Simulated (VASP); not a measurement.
Write the native input for VASP 6.6.1 that does the following.

- Task: single point
- Functional: PBE
- Potentials or basis: VASP PAW PBE potentials, release 64 (Pa, H)
- Cutoff: 520 eV
- k mesh: 6 × 6 × 6
- Occupations: gaussian, width 0.05 eV
- Spin: collinear spin
- Starting moments: [2.0, 0.0] μB
- Dipole correction: no
- Further INCAR settings: ALGO = Normal; EDIFF = 1e-06; NBANDS = 18

The structure of PaH lies in POSCAR:

```
PaH
1.0
    0.0000000000      2.5664829988      2.5664829988
    2.5664829988      0.0000000000      2.5664829988
    2.5664829988      2.5664829988      0.0000000000
Pa H
1 1
Direct
    0.5000000000      0.5000000000      0.5000000000
    0.0000000000      0.0000000000      0.0000000000
```

One way to write it, as run:

INCAR

```
SYSTEM = PaH
ALGO = Normal
EDIFF = 1E-6
ENCUT = 520
GGA = PE
ISIF = 2
ISMEAR = 0
ISPIN = 2
LASPH = .TRUE.
LCHARG = .FALSE.
LMAXMIX = 6
LORBIT = 11
LREAL = .FALSE.
LWAVE = .FALSE.
MAGMOM = 2 0
NBANDS = 18
NELM = 150
PREC = Accurate
SIGMA = 0.05
```

KPOINTS

```
k-points
0
G
  6 6 6
  0 0 0
```

Potentials or basis: VASP PAW PBE potentials, release 64 (Pa, H).

Command:

```sh
$ cat potpaw_PBE.64/Pa/POTCAR potpaw_PBE.64/H/POTCAR > POTCAR
$ mpirun -np 1 vasp_std > vasp.out
```

It gave:

* Pressure: -10.0 GPa
* Net moment: 0.26 μB per cell
* Site moments: Pa +0.21; H -0.00 μB
* Valence electrons inside the program's atomic spheres: Pa 10.52; H 0.51

Caveat: the cell stands under tension; a moment this small can come from the mesh or the smearing.

It took 33 s on 1 thread of Intel(R) Xeon(R) Platinum 8259CL CPU @ 2.50GHz (Skylake/Cascade Lake) (shared host), peak memory 0.19 GiB.
